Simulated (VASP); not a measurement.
# Bi2ClO4 (P1) in VASP: single point with PBE

Aim: the single point of Bi2ClO4 with PBE.

All numbers are computed with VASP 6.6.1; they aren't measurements. Logs are shortened: lines on timing, memory, paths and dates and some standing lists are left out, and cuts for length are marked.

## (1) The cell of the first run

The typed cell holds 7 atoms: a = 3.781 Å, b = 4.109 Å, c = 9.373 Å, α = 90.58°, β = 88.23°, γ = 94.12°.

## (2) Single point, PBE, collinear spin, zero start

Input file POSCAR:

```
Bi2ClO4
1.0
    3.7779670000     -0.1412650000      0.0601860000
   -0.1412650000      4.1061680000     -0.0196840000
    0.1385390000     -0.0453090000      9.3718430000
Bi O Cl
2 4 1
Direct
    0.4729200000      0.5190050000      0.7192770000
    0.5207060000      0.4763830000      0.2903920000
    0.4968640000      0.9809520000      0.8279400000
    0.0260710000      0.4767960000      0.8014900000
    0.4710100000      0.9368490000      0.1430510000
    0.9859410000      0.5163120000      0.1612410000
    0.0230620000      0.0159340000      0.4971710000
```

Input file INCAR.step1:

```
  ALGO = Normal
  EDIFF = 1E-6
  ENCUT = 520
  GGA = PE
  GGA_COMPAT = False
  ISIF = 2
  ISMEAR = 0
  ISPIN = 2
  LASPH = True
  LCHARG = True
  LORBIT = 11
  LREAL = False
  LWAVE = False
  MAGMOM = 0 0 0 0 0 0 0
  NBANDS = 44
  NEDOS = 2001
  NELM = 200
  PREC = Accurate
  SIGMA = 0.0277
```

Input file KPOINTS.step1:

```
Automatic mesh
0
Gamma
  5 5 2
  0.5 0.5 0.5
```

Input file INCAR.step2:

```
  ALGO = Normal
  EDIFF = 1E-6
  ENCUT = 520
  GGA = PE
  GGA_COMPAT = False
  ICHARG = 11
  ISIF = 2
  ISMEAR = -5
  ISPIN = 2
  LASPH = True
  LCHARG = False
  LORBIT = 11
  LREAL = False
  LWAVE = False
  MAGMOM = 0 0 0 0 0 0 0
  NEDOS = 1001
  NELM = 200
  PREC = Accurate
  SIGMA = 0.0277
```

Input file KPOINTS.step2:

```
k-points
0
Gamma
  8 8 3
```

Potentials or basis: VASP PAW PBE potentials, release 64 (Bi_d, O, Cl).

Started as:

```
> cat potpaw_PBE.64/Bi_d/POTCAR potpaw_PBE.64/O/POTCAR potpaw_PBE.64/Cl/POTCAR > POTCAR
> cp INCAR.step1 INCAR
> cp KPOINTS.step1 KPOINTS
> mpirun -np 1 vasp_std > vasp.out
> cp INCAR.step2 INCAR
> cp KPOINTS.step2 KPOINTS
> mpirun -np 1 vasp_std > vasp.out
```

OUTCAR:

```text
EDIFF = 1E-6
   ENCUT = 520
   GGA = PE
   ICHARG = 11
   ISIF = 2
   ISMEAR = -5
   ISPIN = 2
   LASPH = True
   LORBIT = 11
   LREAL = False
   NELM = 200
   PREC = Accurate

 ion  position               nearest neighbor table
   1  0.473  0.519  0.719-   4 1.83   3 2.14   4 2.27   3 2.45
   2  0.521  0.476  0.290-   6 2.10   5 2.38   6 2.40   5 2.60   7 3.20
   3  0.497  0.981  0.828-   1 2.14   1 2.45
   4  0.026  0.477  0.801-   1 1.83   1 2.27
   5  0.471  0.937  0.143-   2 2.38   2 2.60
   6  0.986  0.516  0.161-   2 2.10   2 2.40
   7  0.023  0.016  0.497-   2 3.20

  LATTYP: Found a triclinic cell.
 ALAT       =     3.7810861942
 B/A-ratio  =     1.0866307196
 C/A-ratio  =     2.4789110720
 COS(alpha) =     0.0101295802
 COS(beta)  =     0.0308648168
 COS(gamma) =     0.0717687210

  Lattice vectors:

 A1 = (  -3.7779670000,   0.1412650000,  -0.0601860000)
 A2 = (  -0.1412650000,   4.1061680000,  -0.0196840000)
 A3 = (  -0.1385390000,   0.0453090000,  -9.3718430000)

Analysis of symmetry for initial positions (statically):
=====================================================================
 Subroutine PRICEL returns:
 Original cell was already a primitive cell.

 Routine SETGRP: Setting up the symmetry group for a
 triclinic supercell.

 Subroutine GETGRP returns: Found  1 space group operations
 (whereof  1 operations were pure point group operations)
 out of a pool of  2 trial point group operations.

The static configuration has the point symmetry C_1 .

Analysis of symmetry for dynamics (positions and initial velocities):
=====================================================================
 Subroutine PRICEL returns:
 Original cell was already a primitive cell.

 Routine SETGRP: Setting up the symmetry group for a
 triclinic supercell.

 Subroutine GETGRP returns: Found  1 space group operations
 (whereof  1 operations were pure point group operations)
 out of a pool of  2 trial point group operations.

The dynamic configuration has the point symmetry C_1 .

Analysis of structural, dynamic, and magnetic symmetry:
=====================================================================
 Subroutine PRICEL returns:
 Original cell was already a primitive cell.

 Routine SETGRP: Setting up the symmetry group for a
 triclinic supercell.

 Subroutine GETGRP returns: Found  1 space group operations
 (whereof  1 operations were pure point group operations)
 out of a pool of  2 trial point group operations.

The overall configuration has the point symmetry C_1 .

 Subroutine INISYM returns: Found  1 space group operations
 (whereof  1 operations are pure point group operations),
 and found     1 'primitive' translations

----------------------------------------------------------------------------------------

                                     Primitive cell

  volume of cell :     145.1612

  direct lattice vectors                    reciprocal lattice vectors
     3.777967000 -0.141265000  0.060186000     0.265094674  0.009101510 -0.003874752
    -0.141265000  4.106168000 -0.019684000     0.009101510  0.243854193  0.001044392
     0.138539000 -0.045309000  9.371843000    -0.001683322  0.000453725  0.106729676

  length of vectors
     3.781086194  4.108644412  9.372976431     0.265279169  0.244026219  0.106743914

  position of ions in fractional coordinates (direct lattice)
     0.472920000  0.519005000  0.719277000
     0.520706000  0.476383000  0.290392000
     0.496864000  0.980952000  0.827940000
     0.026071000  0.476796000  0.801490000
     0.471010000  0.936849000  0.143051000
     0.985941000  0.516312000  0.161241000
     0.023062000  0.015934000  0.497171000

  ion indices of the primitive-cell ions
   primitive index   ion index
                 1           1
                 2           2
                 3           3
                 4           4
                 5           5
                 6           6
                 7           7

[... 34 lines left out ...]
  0.500000 -0.000000  0.000000      1.000000
 -0.000000  0.125000  0.000000      2.000000
[... 16 lines left out ...]
  0.125000  0.375000 -0.000000      2.000000
  0.250000  0.375000 -0.000000      2.000000
 [... further k-points ...]
   k-points           NKPTS =     98   k-points in BZ     NKDIM =     98   number of bands    NBANDS=     36
   number of dos      NEDOS =   1001   number of ions     NIONS =      7
   total plane-waves  NPLWV =  62720
   dimension x,y,z NGX =    28 NGY =   32 NGZ =   70
   dimension x,y,z NGXF=    56 NGYF=   64 NGZF=  140
   ions per type =               2   4   1
   NGX,Y,Z   is equivalent  to a cutoff of  12.31, 12.95, 12.42 a.u.
   NGXF,Y,Z  is equivalent  to a cutoff of  24.62, 25.90, 24.83 a.u.
 SYSTEM =  unknown system
   PREC   = accura    normal or accurate (medium, high low for compatibility)
   ISTART =      0    job   : 0-new  1-cont  2-samecut
   ICHARG =     11    charge: 1-file 2-atom 10-const
   ISPIN  =      2    spin polarized calculation?
   LNONCOLLINEAR =      F non collinear calculations
   LSORBIT =      F    spin-orbit coupling
   LASPH  =      T    aspherical Exc in radial PAW
   ENCUT  =  520.0 eV  38.22 Ry    6.18 a.u.   7.03  7.64 17.43*2*pi/ulx,y,z
   NELM   =    200;   NELMIN=  2; NELMDL=  0     # of ELM steps
   EDIFF  = 0.1E-05   stopping-criterion for ELM
   LREAL  =      F    real-space projection
   EDIFFG = 0.1E-04   stopping-criterion for IOM
   NSW    =      0    number of steps for IOM
   IBRION =     -1    ionic relax: 0-MD 1-quasi-New 2-CG
   NFREE  =      0    steps in history (QN), initial steepest desc. (CG)
   ISIF   =      2    stress and relaxation
   ISYM   =      2    0-nonsym 1-usesym 2-fastsym
   POTIM  = 0.5000    time-step for ionic-motion
   TEBEG  =    0.0;   TEEND  =   0.0 temperature during run
   PSTRESS=    0.0 pullay stress
   NELECT =      61.0000    total number of electrons
   NUPDOWN=      -1.0000    fix difference up-down
   EMIN   =  10.00;   EMAX   =-10.00  energy-range for DOS
   EFERMI =   0.00;   METHOD = LEGACY
   ISMEAR =    -5;   SIGMA  =   0.03  broadening in eV -4-tet -1-fermi 0-gaus
   EFERMI_NEDOS =   21; number of points for ismear=-14 and -15
   IALGO  =     38    algorithm
   IMIX   =      4    mixing-type and parameters
     AMIX     =   0.40;   BMIX     =  1.00
     AMIX_MAG =   1.60;   BMIX_MAG =  1.00
  volume/ion in A,a.u.               =      20.74       139.94
  Fermi-wavevector in a.u.,A,eV,Ry     =   1.226219  2.317217 20.457883  1.503612
  Thomas-Fermi vector in A             =   2.361228
   LORBIT       =     11    0 simple, 1 ext, 2 COOP (PROOUT), +10 PAW based schemes
   GGA     = PE    functional components
   LHFCALC =     F    Hartree Fock is set to
   AEXX    =    0.0000 exact exchange contribution
   IVDW    =     0    specifies the selected vdW correction
   LEPSILON=     F    determine dielectric tensor
   LRPA    =     F    only Hartree local field effects (RPA)
 spin polarized calculation
 Fermi weights with tetrahedron method with Bloechl corrections
  energy-cutoff  :      520.00
  volume of cell :      145.16
 maximum number of plane-waves:      3938

 number of electron      60.9999998 magnetization      -0.0987100

 Free energy of the ion-electron system (eV)
  ---------------------------------------------------
  ext. energy  EPLUGINS =         0.00000000
  ---------------------------------------------------
  free energy    TOTEN  =       -29.91085592 eV

  energy without entropy =      -29.91085592  energy(sigma->0) =      -29.91085592

 E-fermi :   1.4728     XC(G=0):  -8.9170

 val. band max:        1.4980085506   @ k =   0.5000   0.5000   0.3333
 cond. band min:       1.4554888688   @ k =   0.1250  -0.1250   0.3333
 fundamental gap:     -0.0425196818
 Fermi energy:         1.4728017977

 spin component 1

 k-point     1 :       0.0000    0.0000    0.0000
  band No.  band energies     occupation
      1     -21.2332      1.00000
      2     -20.5887      1.00000
      3     -20.4823      1.00000
      4     -20.4533      1.00000
      5     -20.4275      1.00000
      6     -20.4126      1.00000
[... 925 lines left out ...]
     35       6.5365      0.00000
     36       6.8538      0.00000

 [... further k-points ...]

 spin component 2

 k-point     1 :       0.0000    0.0000    0.0000
  band No.  band energies     occupation
      1     -21.2325      1.00000
      2     -20.5900      1.00000
      3     -20.4814      1.00000
      4     -20.4531      1.00000
      5     -20.4283      1.00000
      6     -20.4118      1.00000
[... 925 lines left out ...]
     35       6.5259      0.00000
     36       6.8410      0.00000

 [... further k-points ...]

------------------------ aborting loop because EDIFF is reached ----------------------------------------

  FORCE on cell =-STRESS in cart. coord.  units (eV):
  Direction    XX          YY          ZZ          XY          YZ          ZX
  --------------------------------------------------------------------------------------
  -------------------------------------------------------------------------------------
  Total        8.7010397     -8.7146486     -1.2238911     -0.1562926      0.4080712     -6.4189746
  in kB       96.0353409    -96.1855454    -13.5083630     -1.7250368      4.5039743    -70.8476723
  external PRESSURE =      -4.5528558 kB  Pullay stress =       0.0000000 kB

 VOLUME and BASIS-vectors are now :
 -----------------------------------------------------------------------------
  energy-cutoff  :      520.00
  volume of cell :      145.16
      direct lattice vectors                 reciprocal lattice vectors
     3.777967000 -0.141265000  0.060186000     0.265094674  0.009101510 -0.003874752
    -0.141265000  4.106168000 -0.019684000     0.009101510  0.243854193  0.001044392
     0.138539000 -0.045309000  9.371843000    -0.001683322  0.000453725  0.106729676

 POSITION                                       TOTAL-FORCE (eV/Angst)
 -----------------------------------------------------------------------------------
      1.81301      2.03172      6.75920         5.873394     -0.170211     -1.645694
      1.94014      1.86939      2.74347        -1.039664      0.263653     -2.352533
      1.85326      3.92025      7.76992         0.182756      0.724136     -0.719783
      0.14218      1.91781      7.50362        -6.122705     -0.471963      2.737752
      1.66693      3.77384      1.35056        -0.099591      0.172618      1.685372
      3.67425      1.97348      1.56030         1.300439     -0.318509      0.458901
      0.15375      0.03964      4.66048        -0.094629     -0.199724     -0.164016
 -----------------------------------------------------------------------------------
    total drift:                                0.007335      0.002845      0.037548

  FREE ENERGIE OF THE ION-ELECTRON SYSTEM (eV)
  ---------------------------------------------------
  free  energy   TOTEN  =       -29.9108559171 eV

  energy  without entropy=      -29.9108559171  energy(sigma->0) =      -29.91085592

 total charge

# of ion       s       p       d       tot
------------------------------------------
    1        1.506   1.135  10.109  12.749
    2        1.590   0.929   9.995  12.514
    3        1.604   3.188   0.000   4.793
    4        1.603   3.385   0.000   4.988
    5        1.613   3.099   0.000   4.712
    6        1.607   3.212   0.000   4.820
    7        1.602   3.496   0.000   5.098
--------------------------------------------------
tot         11.125  18.446  20.104  49.674

 magnetization (x)

# of ion       s       p       d       tot
------------------------------------------
    1       -0.002   0.001  -0.000  -0.001
    2       -0.003   0.003  -0.001   0.000
    3       -0.000  -0.017   0.000  -0.017
    4       -0.000  -0.001   0.000  -0.001
    5       -0.000  -0.064   0.000  -0.064
    6       -0.001  -0.056   0.000  -0.057
    7        0.000  -0.003   0.000  -0.003
--------------------------------------------------
tot         -0.006  -0.137  -0.001  -0.144
```

Run time: 31 min. Hardware: 1 thread of Intel Xeon 8259CL, shared host; peak memory 0.79 GiB.

Results:

```
Net moment                                            : -0.10 μB per cell
Site moments                                          : Bi -0.00, +0.00; O -0.02, -0.00, -0.06 (each value once); Cl -0.00 μB
Valence electrons inside the program's atomic spheres : Bi 12.75, 12.51; O 4.79, 4.99, 4.71, 4.82; Cl 5.10
```

Caveat: spin-orbit coupling is left out, which moves the levels of the heavy elements.
